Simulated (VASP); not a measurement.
C, 2 atoms in the cell. The structure is cubic, space group Fd-3m (No. 227). The conventional cell has a = 3.532 Å, b = 3.532 Å, c = 3.532 Å, α = 90.00°, β = 90.00°, γ = 90.00°. C (site symmetry -43m) has 4 C at 1.53 Å within 2.0 Å. 

```yaml
Program: VASP 6.6.1
Task: single point
Functional: LDA
Potentials_or_basis: VASP PAW LDA potentials, release 64 (C)
Cutoff: 600 eV
k_mesh: 12 × 12 × 12
Occupations: gaussian, width 0.02 eV
Spin: no spin polarisation
Dipole_correction: no
Further_INCAR_settings: ALGO = Normal; EDIFF = 1e-06; NBANDS = 11
```

Potentials or basis: VASP PAW LDA potentials, release 64 (C).

Launch:

```console
$ cat potpaw_LDA.64/C/POTCAR > POTCAR
$ mpirun -np 1 vasp_std > vasp.out
```

Hardware: 1 thread of Intel Xeon 8481C, on a shared host.

Question: How long does it take, and how much memory?

Answer: Wall time 5 s on 1 thread of Intel Xeon 8481C, on a shared host, peak memory 0.11 GiB. Counts: scf iterations 11, k points 72.
